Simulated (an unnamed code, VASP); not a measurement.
One calculation of CoO, two programs

The input INCAR:

```
SYSTEM = CoO
PREC = Accurate
ENCUT = 700
EDIFF = 1E-6
ISMEAR = 0
SIGMA = 0.05
LREAL = .False.
LASPH = .True.
NELM = 200
ALGO = Normal
ISIF = 2
LWAVE = .False.
LCHARG = .False.
ISPIN = 2
MAGMOM = 0 2
LORBIT = 11
LMAXMIX = 4
GGA = CA
NBANDS = 22
GGA_COMPAT = .False.
```

Contents of KPOINTS:

```
regular mesh
0
Gamma
  11 11 11
  0 0 0
```

File POSCAR:

```
CoO
1.0
    1.5054695450      0.8691832471      2.4399269067
   -1.5054695450      0.8691832471      2.4399269067
    0.0000000000     -1.7383664941      2.4399269067
O Co
1 1
Direct
    0.5000000000      0.5000000001      0.5000000000
    0.0000000000      0.0000000000      0.0000000000
```

The input input.yaml:

```yaml
crystal:
  lattice:
    - [1.505469545, 0.8691832471, 2.4399269067]
    - [-1.505469545, 0.8691832471, 2.4399269067]
    - [0.0, -1.7383664941, 2.4399269067]
  atoms:
    - { symbol: O, position: [0.5, 0.5000000001, 0.5] }
    - { symbol: Co, position: [0.0, 0.0, 0.0], spin: 2.0 }
hamiltonian:
  xc: lda
  pseudopotentials: { kind: paw }
magnetization:
  spin_polarized: true
kpoints:
  mp_grid: { grid: [11, 11, 11] }
scf:
  occupations: { method: gaussian, width: 0.05 }
output:
  forces: true
  stress: true
  eigenvalues: true
```

Alike in both runs: task single point; functional LDA; k mesh 11 × 11 × 11; occupations gaussian, width 0.05 eV; collinear spin.

|  | VASP | unnamed code |
| --- | --- | --- |
| version | VASP 6.6.1 | unnamed code |
| potentials or method | VASP PAW LDA potentials, release 64 (O, Co_sv) | unnamed-code PAW |
| plane-wave cutoff (eV) | 700 | 420 |
| valence electrons in the cell | 23 | 23 |

The unnamed code gave:

```
gap on the k mesh at the Fermi level (eV)                     : none
pressure (GPa)                                                : -18.1
traceless stress, the component that is largest in VASP (GPa) : -0.18
net moment per atom (μB)                                      : 1.43
size of the moment on the site where the two differ most (μB) : 0.33
```

**Question.** Which values does VASP return?

**Answer.** gap on the k mesh at the Fermi level (eV): none; pressure (GPa): -19.2; traceless stress, the component that is largest in VASP (GPa): -0.14; net moment per atom (μB): 1.40; size of the moment on the site where the two differ most (μB): 0.30.

LDA's correlation is that of Perdew and Zunger in VASP and of Perdew and Wang (1992) in the unnamed code. Site moments also hang on the region over which each program counts them. A gap of «none» marks a metal or a gap that the smearing closes.

Cost of the runs:

- unnamed code: 14 s of wall time on 2 threads of an Intel Xeon at 2.5 GHz (Skylake/Cascade Lake), started by `dft run input.yaml --threads 2 --pin off --max-ram 5632MiB --backend cpu --events-out ev --progress --plain --runs-dir out`.

Each time is that of a single run on a host shared with other jobs, which can slow it. A run may also have computed things that aren't shown. The unnamed code was a development build. These times show the scale of the cost.
